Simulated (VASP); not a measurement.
# NbC (Fm-3m) in VASP: single point with PBE

Aim: the single point of NbC with PBE.

Program: VASP 6.6.1. These are calculated values, not measurements. Logs are shortened: lines on timing, memory, paths and dates and some standing lists are left out, and cuts for length are marked.

## (1) The cell of the first run

Symmetry: Fm-3m, No. 225, cubic system. Conventional cell: a = 4.485 Å, b = 4.485 Å, c = 4.485 Å, α = 90.00°, β = 90.00°, γ = 90.00°. Nb (site symmetry m-3m) has 6 C at 2.24 Å within 3.0 Å. Within 3.0 Å of C (site symmetry m-3m) lie 6 Nb at 2.24 Å.

## (2) Single point, PBE

INCAR reads:

```
SYSTEM = NbC
PREC = Accurate ; ENCUT = 600
EDIFF = 1E-6 ; ISMEAR = 0
SIGMA = 0.1 ; LREAL = .FALSE.
LASPH = .TRUE. ; NELM = 120
ALGO = Normal ; ISIF = 2
LWAVE = .FALSE. ; LCHARG = .FALSE.
GGA = PE ; NBANDS = 16
GGA_COMPAT = .FALSE.
```

KPOINTS reads:

```
Automatic mesh
0
G
  16 16 16
  0 0 0
```

POSCAR reads:

```
NbC
1.0
    0.0000000000      2.2424419156      2.2424419156
    2.2424419156      0.0000000000      2.2424419156
    2.2424419156      2.2424419156      0.0000000000
Nb C
1 1
Direct
    0.0000000000      0.0000000000      0.0000000000
    0.5000000000      0.5000000000      0.5000000000
```

Potentials or basis: VASP PAW PBE potentials, release 64 (Nb_sv, C).

Started as:

```
> cat potpaw_PBE.64/Nb_sv/POTCAR potpaw_PBE.64/C/POTCAR > POTCAR
> mpirun -np 1 vasp_std > vasp.out
```

OUTCAR:

```text
SYSTEM = NbC
   PREC = Accurate
   ENCUT = 600
   EDIFF = 1E-6
   ISMEAR = 0
   LREAL = .FALSE.
   LASPH = .TRUE.
   NELM = 120
   ISIF = 2
   GGA = PE

 ion  position               nearest neighbor table
   1  0.000  0.000  0.000-   2 2.24   2 2.24   2 2.24   2 2.24   2 2.24   2 2.24
   2  0.500  0.500  0.500-   1 2.24   1 2.24   1 2.24   1 2.24   1 2.24   1 2.24

  LATTYP: Found a face centered cubic cell.
 ALAT       =     4.4848838312

  Lattice vectors:

 A1 = (   0.0000000000,   2.2424419156,   2.2424419156)
 A2 = (   2.2424419156,   0.0000000000,   2.2424419156)
 A3 = (   2.2424419156,   2.2424419156,   0.0000000000)

Analysis of symmetry for initial positions (statically):
=====================================================================
 Subroutine PRICEL returns:
 Original cell was already a primitive cell.

 Routine SETGRP: Setting up the symmetry group for a
 face centered cubic supercell.

 Subroutine GETGRP returns: Found 48 space group operations
 (whereof 48 operations were pure point group operations)
 out of a pool of 48 trial point group operations.

The static configuration has the point symmetry O_h .

Analysis of symmetry for dynamics (positions and initial velocities):
=====================================================================
 Subroutine PRICEL returns:
 Original cell was already a primitive cell.

 Routine SETGRP: Setting up the symmetry group for a
 face centered cubic supercell.

 Subroutine GETGRP returns: Found 48 space group operations
 (whereof 48 operations were pure point group operations)
 out of a pool of 48 trial point group operations.

The dynamic configuration has the point symmetry O_h .

 Subroutine INISYM returns: Found 48 space group operations
 (whereof 48 operations are pure point group operations),
 and found     1 'primitive' translations

----------------------------------------------------------------------------------------

                                     Primitive cell

  volume of cell :      22.5524

  direct lattice vectors                    reciprocal lattice vectors
     0.000000000  2.242441916  2.242441916    -0.222971216  0.222971216  0.222971216
     2.242441916  0.000000000  2.242441916     0.222971216 -0.222971216  0.222971216
     2.242441916  2.242441916  0.000000000     0.222971216  0.222971216 -0.222971216

  length of vectors
     3.171291770  3.171291770  3.171291770     0.386197474  0.386197474  0.386197474

  position of ions in fractional coordinates (direct lattice)
     0.000000000  0.000000000  0.000000000
     0.500000000  0.500000000  0.500000000

  ion indices of the primitive-cell ions
   primitive index   ion index
                 1           1
                 2           2

----------------------------------------------------------------------------------------

 KPOINTS: Automatic mesh

Automatic generation of k-mesh.
 Grid dimensions read from file:
 generate k-points for:   16   16   16

 Generating k-lattice:

  Cartesian coordinates                     Fractional coordinates (reciprocal lattice)
    -0.013935701  0.013935701  0.013935701     0.062500000  0.000000000  0.000000000
     0.013935701 -0.013935701  0.013935701     0.000000000  0.062500000  0.000000000
     0.013935701  0.013935701 -0.013935701     0.000000000  0.000000000  0.062500000

  Length of vectors
     0.024137342  0.024137342  0.024137342

  Shift w.r.t. Gamma in fractional coordinates (k-lattice)
     0.000000000  0.000000000  0.000000000

 Subroutine IBZKPT returns following result:
 ===========================================

 Found    145 irreducible k-points:

 Following reciprocal coordinates:
            Coordinates               Weight
  0.000000  0.000000  0.000000      1.000000
  0.062500  0.000000  0.000000      8.000000
  0.125000  0.000000  0.000000      8.000000
  0.187500  0.000000  0.000000      8.000000
  0.250000  0.000000  0.000000      8.000000
  0.312500  0.000000  0.000000      8.000000
[... 16 lines left out ...]
 -0.125000  0.062500  0.000000     24.000000
 -0.062500  0.062500  0.000000     12.000000
 [... further k-points ...]
   k-points           NKPTS =    145   k-points in BZ     NKDIM =    145   number of bands    NBANDS=     16
   number of dos      NEDOS =    301   number of ions     NIONS =      2
   total plane-waves  NPLWV =  21952
   dimension x,y,z NGX =    28 NGY =   28 NGZ =   28
   dimension x,y,z NGXF=    56 NGYF=   56 NGZF=   56
   ions per type =               1   1
   NGX,Y,Z   is equivalent  to a cutoff of  14.68, 14.68, 14.68 a.u.
   NGXF,Y,Z  is equivalent  to a cutoff of  29.36, 29.36, 29.36 a.u.
 SYSTEM =  NbC
   PREC   = accura    normal or accurate (medium, high low for compatibility)
   ISTART =      0    job   : 0-new  1-cont  2-samecut
   ICHARG =      2    charge: 1-file 2-atom 10-const
   ISPIN  =      1    spin polarized calculation?
   LNONCOLLINEAR =      F non collinear calculations
   LSORBIT =      F    spin-orbit coupling
   LASPH  =      T    aspherical Exc in radial PAW
   ENCUT  =  600.0 eV  44.10 Ry    6.64 a.u.   6.33  6.33  6.33*2*pi/ulx,y,z
   NELM   =    120;   NELMIN=  2; NELMDL= -5     # of ELM steps
   EDIFF  = 0.1E-05   stopping-criterion for ELM
   LREAL  =      F    real-space projection
   EDIFFG = 0.1E-04   stopping-criterion for IOM
   NSW    =      0    number of steps for IOM
   IBRION =     -1    ionic relax: 0-MD 1-quasi-New 2-CG
   NFREE  =      0    steps in history (QN), initial steepest desc. (CG)
   ISIF   =      2    stress and relaxation
   ISYM   =      2    0-nonsym 1-usesym 2-fastsym
   POTIM  = 0.5000    time-step for ionic-motion
   TEBEG  =    0.0;   TEEND  =   0.0 temperature during run
   PSTRESS=    0.0 pullay stress
   NELECT =      17.0000    total number of electrons
   NUPDOWN=      -1.0000    fix difference up-down
   EMIN   =  10.00;   EMAX   =-10.00  energy-range for DOS
   EFERMI =   0.00;   METHOD = LEGACY
   ISMEAR =     0;   SIGMA  =   0.10  broadening in eV -4-tet -1-fermi 0-gaus
   EFERMI_NEDOS =   21; number of points for ismear=-14 and -15
   IALGO  =     38    algorithm
   IMIX   =      4    mixing-type and parameters
     AMIX     =   0.40;   BMIX     =  1.00
     AMIX_MAG =   1.60;   BMIX_MAG =  1.00
  volume/ion in A,a.u.               =      11.28        76.10
  Fermi-wavevector in a.u.,A,eV,Ry     =   1.489910  2.815521 30.202632  2.219831
  Thomas-Fermi vector in A             =   2.602758
   LORBIT       =      0    0 simple, 1 ext, 2 COOP (PROOUT), +10 PAW based schemes
   GGA     = PE    functional components
   LHFCALC =     F    Hartree Fock is set to
   AEXX    =    0.0000 exact exchange contribution
   IVDW    =     0    specifies the selected vdW correction
   LEPSILON=     F    determine dielectric tensor
   LRPA    =     F    only Hartree local field effects (RPA)
 non-spin polarized calculation
 Gauss-broadening in eV      SIGMA  =   0.10
  energy-cutoff  :      600.00
  volume of cell :       22.55
 maximum number of plane-waves:       766
 NGX is ok and might be reduce to    28

 number of electron      17.0000001 magnetization

 Free energy of the ion-electron system (eV)
  ---------------------------------------------------
  ext. energy  EPLUGINS =         0.00000000
  ---------------------------------------------------
  free energy    TOTEN  =       -20.54805421 eV

  energy without entropy =      -20.54436705  energy(sigma->0) =      -20.54621063

 E-fermi :  12.4112     XC(G=0): -13.0327

 val. band max:       12.3724332878   @ k =  -0.1875   0.1875   0.0000
 cond. band min:      12.4315573431   @ k =  -0.3750   0.4375   0.1250
 fundamental gap:      0.0591240553
 Fermi energy:        12.4111832496

 k-point     1 :       0.0000    0.0000    0.0000
  band No.  band energies     occupation
      1     -43.3542      2.00000
      2     -19.0678      2.00000
      3     -19.0678      2.00000
      4     -19.0678      2.00000
      5      -0.9685      2.00000
      6      11.1366      2.00000
[... 8 lines left out ...]
     15      22.4206      0.00000
     16      34.4536      0.00000

 k-point     2 :       0.0625    0.0000    0.0000
  band No.  band energies     occupation
      1     -43.3504      2.00000
      2     -19.1005      2.00000
      3     -19.0708      2.00000
      4     -19.0708      2.00000
      5      -0.8706      2.00000
      6      10.6768      2.00000
[... 8 lines left out ...]
     15      22.6582      0.00000
     16      33.6404      0.00000

 k-point     3 :       0.1250    0.0000    0.0000
  band No.  band energies     occupation
      1     -43.3394      2.00000
      2     -19.1930      2.00000
      3     -19.0795      2.00000
      4     -19.0795      2.00000
      5      -0.5857      2.00000
      6       9.7955      2.00000
[... 8 lines left out ...]
     15      23.3043      0.00000
     16      32.1313      0.00000

 k-point     4 :       0.1875    0.0000    0.0000
  band No.  band energies     occupation
      1     -43.3230      2.00000
      2     -19.3289      2.00000
      3     -19.0926      2.00000
      4     -19.0926      2.00000
      5      -0.1388      2.00000
      6       8.8016      2.00000
[... 8 lines left out ...]
     15      24.1499      0.00000
     16      30.8735      0.00000
[... 324 lines left out ...]
 k-point    22 :      -0.1875    0.0625    0.0000
  band No.  band energies     occupation
      1     -43.3140      2.00000
      2     -19.3854      2.00000
      3     -19.1298      2.00000
      4     -19.0866      2.00000
      5       0.1029      2.00000
      6       8.3325      2.00000
[... 8 lines left out ...]
     15      24.5517      0.00000
     16      29.3225      0.00000

 k-point    23 :      -0.1250    0.0625    0.0000
  band No.  band energies     occupation
      1     -43.3314      2.00000
      2     -19.2466      2.00000
      3     -19.1100      2.00000
      4     -19.0753      2.00000
      5      -0.3777      2.00000
      6       9.3197      2.00000
[... 8 lines left out ...]
     15      23.7492      0.00000
     16      30.8176      0.00000

 k-point    24 :      -0.0625    0.0625    0.0000
  band No.  band energies     occupation
      1     -43.3442      2.00000
      2     -19.1457      2.00000
      3     -19.0893      2.00000
      4     -19.0697      2.00000
      5      -0.7119      2.00000
      6      10.2473      2.00000
[... 8 lines left out ...]
     15      23.0330      0.00000
     16      32.4826      0.00000

 [... further k-points ...]

------------------------ aborting loop because EDIFF is reached ----------------------------------------

  FORCE on cell =-STRESS in cart. coord.  units (eV):
  Direction    XX          YY          ZZ          XY          YZ          ZX
  --------------------------------------------------------------------------------------
  -------------------------------------------------------------------------------------
  Total       -0.0915614     -0.0915614     -0.0915614      0.0000000      0.0000000      0.0000000
  in kB       -6.5047328     -6.5047328     -6.5047328      0.0000000      0.0000000      0.0000000
  external PRESSURE =      -6.5047328 kB  Pullay stress =       0.0000000 kB

 VOLUME and BASIS-vectors are now :
 -----------------------------------------------------------------------------
  energy-cutoff  :      600.00
  volume of cell :       22.55
      direct lattice vectors                 reciprocal lattice vectors
     0.000000000  2.242441916  2.242441916    -0.222971216  0.222971216  0.222971216
     2.242441916  0.000000000  2.242441916     0.222971216 -0.222971216  0.222971216
     2.242441916  2.242441916  0.000000000     0.222971216  0.222971216 -0.222971216

 POSITION                                       TOTAL-FORCE (eV/Angst)
 -----------------------------------------------------------------------------------
      0.00000      0.00000      0.00000        -0.000000      0.000000     -0.000000
      2.24244      2.24244      2.24244         0.000000     -0.000000      0.000000
 -----------------------------------------------------------------------------------
    total drift:                               -0.000000      0.000000      0.000000

  FREE ENERGIE OF THE ION-ELECTRON SYSTEM (eV)
  ---------------------------------------------------
  free  energy   TOTEN  =       -20.5480542051 eV

  energy  without entropy=      -20.5443670519  energy(sigma->0) =      -20.54621063
```

Wall time 60 s (1 thread of Intel Xeon Platinum 8375C at 2.90GHz (Ice Lake), shared host); peak memory 0.2 GiB.

What came out:

* Free energy: -20.5481 eV
* Pressure: -0.7 GPa
* Band gap on the k mesh: zero (an odd number of electrons rules out a gap without spin polarisation)

Caveat: an odd number of electrons without spin polarisation forces a metal; a magnetic or distorted state may lie lower.

The gap in the log of VASP goes by the Fermi energy; the results here count the filled bands.